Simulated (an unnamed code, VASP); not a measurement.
## KCl: VASP beside the unnamed code

Contents of INCAR:

```
PREC = Accurate
ENCUT = 500
EDIFF = 1E-6
ISMEAR = 0
SIGMA = 0.01
LREAL = F
LASPH = T
NELM = 120
ALGO = Normal
ISIF = 2
LWAVE = F
LCHARG = F
GGA = PE
NBANDS = 24
GGA_COMPAT = F
```

File KPOINTS:

```
Automatic mesh
0
Gamma
  3 3 3
```

Contents of POSCAR:

```
KCl
1.0
    4.3400788661      0.0000000000      0.0000000000
   -2.1700394331      3.7586185525      0.0000000000
    0.0000000000      0.0000000000      7.6359739997
K Cl
2 2
Direct
    0.0000000000      0.0000000000      0.0000000000
    0.0000000000      0.0000000000      0.5000000000
    0.3333333333      0.6666666667      0.2500000000
    0.6666666667      0.3333333333      0.7500000000
```

Input for the unnamed code:

```yaml
crystal:
  lattice:
    - [4.3400788661, 0.0, 0.0]
    - [-2.1700394331, 3.7586185525, 0.0]
    - [0.0, 0.0, 7.6359739997]
  atoms:
    - { symbol: K, position: [0.0, 0.0, 0.0] }
    - { symbol: K, position: [0.0, 0.0, 0.5] }
    - { symbol: Cl, position: [0.3333333333, 0.6666666667, 0.25] }
    - { symbol: Cl, position: [0.6666666667, 0.3333333333, 0.75] }
kpoints:
  mp_grid: { grid: [3, 3, 3] }
hamiltonian:
  xc: pbe
scf:
  occupations: { method: fixed }
  n_extra_bands: 5
output:
  forces: true
  stress: true
  eigenvalues: true
```

Alike in both runs: task single point; functional PBE; k mesh 3 × 3 × 3; no spin polarisation.

```csv
,VASP,unnamed code
version,VASP 6.6.1,unnamed code
potentials or method,"VASP PAW PBE potentials, release 64 (K_sv, Cl)",plane waves
plane-wave cutoff (eV),500,420
occupations,"gaussian, width 0.01 eV",fixed
valence electrons in the cell,32,32
```

|  | VASP | unnamed code | unnamed code less VASP |
| --- | --- | --- | --- |
| gap on the k mesh at the Fermi level (eV) | 5.12 | 5.12 | +0.002 |
| pressure (GPa) | 0.8 | 0.8 | -0.01 |

The k mesh is coarse, so the values compare programs but aren't converged.

Run times:

|  | VASP | unnamed code |
| --- | --- | --- |
| wall time | not given | 0.78 s |
| run on | 1 core | 4 threads |
| processor | Intel Xeon 8259CL | Arm Neoverse N1 |
| launch command | `mpirun -np 1 vasp_std > vasp.out` | `dft run input.yaml --threads 4 --pin off --max-ram 3686MiB --backend cpu --events-out ev --progress --plain --runs-dir out` |

Each run was timed once on a host shared with other jobs, which can slow it. A run may also have computed things that aren't shown. The unnamed code was a development build. These times show the scale of the cost.
